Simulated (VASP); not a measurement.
# AlFe3 (Pm-3m) in VASP: single point with LDA

Aim: the single point of AlFe3 with LDA.

Everything below comes from runs of VASP 6.6.1. Logs are shortened: lines on timing, memory, paths and dates and some standing lists are left out, and cuts for length are marked.

### 1 The cell of the first run

The structure is cubic, space group Pm-3m (No. 221). The conventional cell has a = 3.540 Å, b = 3.540 Å, c = 3.540 Å, α = 90.00°, β = 90.00°, γ = 90.00°. Within 3.3 Å of Al (site symmetry m-3m) lie 12 Fe at 2.50 Å. Fe (site symmetry 4/mmm) has 4 Al at 2.50 Å and 8 Fe at 2.50 Å within 3.3 Å.

### 2 Single point, LDA, collinear spin, ferromagnetic start

Input file INCAR:

```
  ALGO = Normal
  EDIFF = 1E-6
  ENCUT = 690
  GGA_COMPAT = F
  ISIF = 2
  ISMEAR = -1
  ISPIN = 2
  LASPH = T
  LCHARG = T
  LELF = T
  LMAXMIX = 4
  LORBIT = 11
  LREAL = F
  LVHAR = T
  LWAVE = F
  MAGMOM = 0 2.4 2.4 2.4
  NBANDS = 38
  NELM = 200
  PREC = Accurate
  SIGMA = 0.1
```

Input file KPOINTS:

```
k-points
0
Gamma
  6 6 6
```

Input file POSCAR:

```
AlFe3
1.0
    3.5395327894      0.0000000000      0.0000000000
    0.0000000000      3.5395327894      0.0000000000
    0.0000000000      0.0000000000      3.5395327894
Al Fe
1 3
Direct
    0.0000000000      0.0000000000      0.0000000000
    0.0000000000      0.5000000000      0.5000000000
    0.5000000000      0.0000000000      0.5000000000
    0.5000000000      0.5000000000      0.0000000000
```

Potentials or basis: VASP PAW LDA potentials, release 64 (Al, Fe_sv).

The run is started by

```bash
> cat potpaw_LDA.64/Al/POTCAR potpaw_LDA.64/Fe_sv/POTCAR > POTCAR
> mpirun -np 1 vasp_std > vasp.out
```

OUTCAR:

```text
EDIFF = 1E-6
   ENCUT = 690
   ISIF = 2
   ISMEAR = -1
   ISPIN = 2
   LASPH = T
   LORBIT = 11
   LREAL = F
   NELM = 200
   PREC = Accurate

 ion  position               nearest neighbor table
   1  0.000  0.000  0.000-   2 2.50   3 2.50   4 2.50   2 2.50   3 2.50   2 2.50   4 2.50   2 2.50
                             3 2.50   4 2.50   3 2.50   4 2.50
   2  0.000  0.500  0.500-   1 2.50   3 2.50   4 2.50   1 2.50   4 2.50   1 2.50   3 2.50   1 2.50
                             3 2.50   4 2.50   4 2.50   3 2.50
   3  0.500  0.000  0.500-   1 2.50   2 2.50   4 2.50   1 2.50   4 2.50   2 2.50   4 2.50   4 2.50
                             1 2.50   2 2.50   1 2.50   2 2.50
   4  0.500  0.500  0.000-   1 2.50   2 2.50   3 2.50   2 2.50   3 2.50   1 2.50   3 2.50   3 2.50
                             1 2.50   2 2.50   2 2.50   1 2.50

  LATTYP: Found a simple cubic cell.
 ALAT       =     3.5395327894

  Lattice vectors:

 A1 = (   3.5395327894,   0.0000000000,   0.0000000000)
 A2 = (   0.0000000000,   3.5395327894,   0.0000000000)
 A3 = (   0.0000000000,   0.0000000000,   3.5395327894)

Analysis of symmetry for initial positions (statically):
=====================================================================
 Subroutine PRICEL returns:
 Original cell was already a primitive cell.

 Routine SETGRP: Setting up the symmetry group for a
 simple cubic supercell.

 Subroutine GETGRP returns: Found 48 space group operations
 (whereof 48 operations were pure point group operations)
 out of a pool of 48 trial point group operations.

The static configuration has the point symmetry O_h .

Analysis of symmetry for dynamics (positions and initial velocities):
=====================================================================
 Subroutine PRICEL returns:
 Original cell was already a primitive cell.

 Routine SETGRP: Setting up the symmetry group for a
 simple cubic supercell.

 Subroutine GETGRP returns: Found 48 space group operations
 (whereof 48 operations were pure point group operations)
 out of a pool of 48 trial point group operations.

The dynamic configuration has the point symmetry O_h .

Analysis of structural, dynamic, and magnetic symmetry:
=====================================================================
 Subroutine PRICEL returns:
 Original cell was already a primitive cell.

 Routine SETGRP: Setting up the symmetry group for a
 simple cubic supercell.

 Subroutine GETGRP returns: Found 48 space group operations
 (whereof 48 operations were pure point group operations)
 out of a pool of 48 trial point group operations.

The overall configuration has the point symmetry O_h .

 Subroutine INISYM returns: Found 48 space group operations
 (whereof 48 operations are pure point group operations),
 and found     1 'primitive' translations

----------------------------------------------------------------------------------------

                                     Primitive cell

  volume of cell :      44.3443

  direct lattice vectors                    reciprocal lattice vectors
     3.539532789  0.000000000  0.000000000     0.282523163  0.000000000  0.000000000
     0.000000000  3.539532789  0.000000000     0.000000000  0.282523163  0.000000000
     0.000000000  0.000000000  3.539532789     0.000000000  0.000000000  0.282523163

  length of vectors
     3.539532789  3.539532789  3.539532789     0.282523163  0.282523163  0.282523163

  position of ions in fractional coordinates (direct lattice)
     0.000000000  0.000000000  0.000000000
     0.000000000  0.500000000  0.500000000
     0.500000000  0.000000000  0.500000000
     0.500000000  0.500000000  0.000000000

  ion indices of the primitive-cell ions
   primitive index   ion index
                 1           1
                 2           2
                 3           3
                 4           4

----------------------------------------------------------------------------------------

 KPOINTS: k-points

Automatic generation of k-mesh.
 Grid dimensions read from file:
 generate k-points for:    6    6    6

 Generating k-lattice:

  Cartesian coordinates                     Fractional coordinates (reciprocal lattice)
     0.047087194  0.000000000  0.000000000     0.166666667  0.000000000  0.000000000
     0.000000000  0.047087194  0.000000000     0.000000000  0.166666667  0.000000000
     0.000000000  0.000000000  0.047087194     0.000000000  0.000000000  0.166666667

  Length of vectors
     0.047087194  0.047087194  0.047087194

  Shift w.r.t. Gamma in fractional coordinates (k-lattice)
     0.000000000  0.000000000  0.000000000

 Subroutine IBZKPT returns following result:
 ===========================================

 Found     20 irreducible k-points:

 Following reciprocal coordinates:
            Coordinates               Weight
  0.000000  0.000000  0.000000      1.000000
  0.166667  0.000000  0.000000      6.000000
  0.333333  0.000000  0.000000      6.000000
  0.500000  0.000000  0.000000      3.000000
  0.166667  0.166667  0.000000     12.000000
  0.333333  0.166667  0.000000     24.000000
[... 12 lines left out ...]
  0.500000  0.500000  0.333333      6.000000
  0.500000  0.500000  0.500000      1.000000
   k-points           NKPTS =     20   k-points in BZ     NKDIM =     20   number of bands    NBANDS=     38
   number of dos      NEDOS =    301   number of ions     NIONS =      4
   total plane-waves  NPLWV =  27000
   dimension x,y,z NGX =    30 NGY =   30 NGZ =   30
   dimension x,y,z NGXF=    60 NGYF=   60 NGZF=   60
   ions per type =               1   3
   NGX,Y,Z   is equivalent  to a cutoff of  14.09, 14.09, 14.09 a.u.
   NGXF,Y,Z  is equivalent  to a cutoff of  28.18, 28.18, 28.18 a.u.
 SYSTEM =  unknown system
   PREC   = accura    normal or accurate (medium, high low for compatibility)
   ISTART =      0    job   : 0-new  1-cont  2-samecut
   ICHARG =      2    charge: 1-file 2-atom 10-const
   ISPIN  =      2    spin polarized calculation?
   LNONCOLLINEAR =      F non collinear calculations
   LSORBIT =      F    spin-orbit coupling
   LASPH  =      T    aspherical Exc in radial PAW
   ENCUT  =  690.0 eV  50.71 Ry    7.12 a.u.   7.58  7.58  7.58*2*pi/ulx,y,z
   NELM   =    200;   NELMIN=  2; NELMDL= -5     # of ELM steps
   EDIFF  = 0.1E-05   stopping-criterion for ELM
   LREAL  =      F    real-space projection
   EDIFFG = 0.1E-04   stopping-criterion for IOM
   NSW    =      0    number of steps for IOM
   IBRION =     -1    ionic relax: 0-MD 1-quasi-New 2-CG
   NFREE  =      0    steps in history (QN), initial steepest desc. (CG)
   ISIF   =      2    stress and relaxation
   ISYM   =      2    0-nonsym 1-usesym 2-fastsym
   POTIM  = 0.5000    time-step for ionic-motion
   TEBEG  =    0.0;   TEEND  =   0.0 temperature during run
   PSTRESS=    0.0 pullay stress
   NELECT =      51.0000    total number of electrons
   NUPDOWN=      -1.0000    fix difference up-down
   EMIN   =  10.00;   EMAX   =-10.00  energy-range for DOS
   EFERMI =   0.00;   METHOD = LEGACY
   ISMEAR =    -1;   SIGMA  =   0.10  broadening in eV -4-tet -1-fermi 0-gaus
   EFERMI_NEDOS =   21; number of points for ismear=-14 and -15
   IALGO  =     38    algorithm
   IMIX   =      4    mixing-type and parameters
     AMIX     =   0.40;   BMIX     =  1.00
     AMIX_MAG =   1.60;   BMIX_MAG =  1.00
  volume/ion in A,a.u.               =      11.09        74.81
  Fermi-wavevector in a.u.,A,eV,Ry     =   1.715217  3.241289 40.027901  2.941968
  Thomas-Fermi vector in A             =   2.792630
   LORBIT       =     11    0 simple, 1 ext, 2 COOP (PROOUT), +10 PAW based schemes
   GGA     = CA    functional components
   LHFCALC =     F    Hartree Fock is set to
   AEXX    =    0.0000 exact exchange contribution
   IVDW    =     0    specifies the selected vdW correction
   LEPSILON=     F    determine dielectric tensor
   LRPA    =     F    only Hartree local field effects (RPA)
 spin polarized calculation
  energy-cutoff  :      690.00
  volume of cell :       44.34
 maximum number of plane-waves:      1856
   NGX = 15   NGY = 15   NGZ = 15

 number of electron      51.0000101 magnetization       5.6156511

 Free energy of the ion-electron system (eV)
  ---------------------------------------------------
  ext. energy  EPLUGINS =         0.00000000
  ---------------------------------------------------
  free energy    TOTEN  =       -32.88154422 eV

  energy without entropy =      -32.73606712  energy(sigma->0) =      -32.80880567

 E-fermi :  12.1418     XC(G=0): -13.6618

 val. band max:       12.1339323544   @ k =   0.5000   0.1667   0.1667
 cond. band min:      12.1630869815   @ k =   0.5000   0.3333   0.3333
 fundamental gap:      0.0291546271
 Fermi energy:        12.1417580850

 spin component 1

 k-point     1 :       0.0000    0.0000    0.0000
  band No.  band energies     occupation
      1     -74.8137      1.00000
      2     -74.7269      1.00000
      3     -74.7269      1.00000
      4     -41.5156      1.00000
      5     -41.5156      1.00000
      6     -41.5156      1.00000
[... 29 lines left out ...]
     36      24.1957      0.00000
     37      24.1957      0.00000
[... 728 lines left out ...]
      6     -41.4714      1.00000
[... 29 lines left out ...]
     36      30.1965      0.00000
     37      30.1965      0.00000
 Fermi energy:        12.1417580850

 spin component 2

 k-point     1 :       0.0000    0.0000    0.0000
  band No.  band energies     occupation
      1     -72.8228      1.00000
      2     -72.7303      1.00000
      3     -72.7303      1.00000
      4     -39.5934      1.00000
      5     -39.5934      1.00000
      6     -39.5934      1.00000
[... 29 lines left out ...]
     36      24.4457      0.00000
     37      24.4457      0.00000
[... 728 lines left out ...]
      6     -39.5703      1.00000
[... 29 lines left out ...]
     36      30.3452      0.00000
     37      30.3452      0.00000
 [bands above 37 left out]

------------------------ aborting loop because EDIFF is reached ----------------------------------------

  FORCE on cell =-STRESS in cart. coord.  units (eV):
  Direction    XX          YY          ZZ          XY          YZ          ZX
  --------------------------------------------------------------------------------------
  -------------------------------------------------------------------------------------
  Total       -0.7154123     -0.7154123     -0.7154123     -0.0000000     -0.0000000      0.0000000
  in kB      -25.8481322    -25.8481322    -25.8481322     -0.0000000     -0.0000000      0.0000000
  external PRESSURE =     -25.8481322 kB  Pullay stress =       0.0000000 kB

 VOLUME and BASIS-vectors are now :
 -----------------------------------------------------------------------------
  energy-cutoff  :      690.00
  volume of cell :       44.34
      direct lattice vectors                 reciprocal lattice vectors
     3.539532789  0.000000000  0.000000000     0.282523163  0.000000000  0.000000000
     0.000000000  3.539532789  0.000000000     0.000000000  0.282523163  0.000000000
     0.000000000  0.000000000  3.539532789     0.000000000  0.000000000  0.282523163

 POSITION                                       TOTAL-FORCE (eV/Angst)
 -----------------------------------------------------------------------------------
      0.00000      0.00000      0.00000         0.000000      0.000000      0.000000
      0.00000      1.76977      1.76977         0.000000      0.000000      0.000000
      1.76977      0.00000      1.76977         0.000000      0.000000      0.000000
      1.76977      1.76977      0.00000         0.000000      0.000000      0.000000
 -----------------------------------------------------------------------------------
    total drift:                                0.000000      0.000000     -0.000000

  FREE ENERGIE OF THE ION-ELECTRON SYSTEM (eV)
  ---------------------------------------------------
  free  energy   TOTEN  =       -32.8815442216 eV

  energy  without entropy=      -32.7360671248  energy(sigma->0) =      -32.80880567

 total charge

# of ion       s       p       d       tot
------------------------------------------
    1        0.427   0.466   0.000   0.893
    2        2.192   6.042   5.579  13.813
    3        2.192   6.042   5.579  13.813
    4        2.192   6.042   5.579  13.813
--------------------------------------------------
tot          7.003  18.591  16.738  42.331

 magnetization (x)

# of ion       s       p       d       tot
------------------------------------------
    1       -0.007  -0.043   0.000  -0.050
    2        0.004   0.006   1.787   1.796
    3        0.004   0.006   1.787   1.796
    4        0.004   0.006   1.787   1.796
--------------------------------------------------
tot          0.006  -0.025   5.360   5.340
```

Run time: 38 s. Hardware: 1 thread of Intel Xeon 6975P-C (Granite Rapids), shared host; peak memory 0.2 GiB.

Results:

- Free energy: -32.8815 eV
- Pressure: -2.6 GPa
- Net moment: 5.62 μB per cell
- Site moments: Al -0.05; Fe +1.80 μB
- Valence electrons inside the program's atomic spheres: Al 0.89; Fe 13.81
